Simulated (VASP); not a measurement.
Write the native input for VASP 6.6.1 that does the following.

- Task: single point
- Functional: revPBE
- Dispersion: D3(BJ)
- Potentials or basis: VASP PAW PBE potentials, release 64 (Sn_d, Cl)
- Cutoff: 400 eV
- k mesh: 1 × 1 × 1
- Occupations: gaussian, width 0.005 eV
- Spin: no spin polarisation
- Dipole correction: no
- Further INCAR settings: ALGO = Normal; EDIFF = 1e-06; NBANDS = 29; NELMDL = -8

The structure of SnCl4 lies in POSCAR:

```
SnCl4
1.0
   14.2077045379      0.0000000000      0.0000000000
    0.0000000000     14.7077045379      0.0000000000
    0.0000000000      0.0000000000     15.2077045379
Sn Cl
1 4
Direct
    0.5026476200      0.5043313100      0.5007807700
    0.5365364300      0.3680992900      0.5703401400
    0.6233992800      0.6069653600      0.5257375400
    0.3631054700      0.5627591200      0.5556906300
    0.4872478500      0.4797016600      0.3509946100
```

These files were run (other wordings do the same):

INCAR

```
PREC     = Accurate       # precision mode
ENCUT    = 400            # plane-wave cutoff, eV
EDIFF    = 1E-6           # SCF threshold, eV
ISMEAR   = 0              # smearing method
SIGMA    = 0.005          # smearing width, eV
LREAL    = False          # projectors in reciprocal space
LASPH    = True           # aspherical terms in the spheres
NELM     = 120            # most SCF steps
ALGO     = Normal         # electronic algorithm
ISIF     = 2              # what is computed and relaxed
LWAVE    = False          # write WAVECAR
LCHARG   = False          # write CHGCAR
GGA      = RE             # functional
IVDW     = 12             # dispersion correction
NBANDS   = 29             # bands
GGA_COMPAT= False        
NELMDL   = -8
```

KPOINTS

```
regular mesh
0
Gamma
  1 1 1
```

Potentials or basis: VASP PAW PBE potentials, release 64 (Sn_d, Cl).

The run is started by

```bash
$ cat potpaw_PBE.64/Sn_d/POTCAR potpaw_PBE.64/Cl/POTCAR > POTCAR
$ mpirun -np 1 vasp_gam > vasp.out
```

It gave:

```
Largest force                   : 0.073 eV/Å
Gap between the frontier levels : 4.03 eV
Dispersion energy per atom      : -0.091 eV
```

Caveat: the PAW data sets were made with another functional, which shifts forces and pressure a little; spin-orbit coupling is left out, which moves the levels of the heavy elements.

It took 5.1 min on 1 thread of Intel Xeon 8481C, on a shared host, peak memory 1.4 GiB.
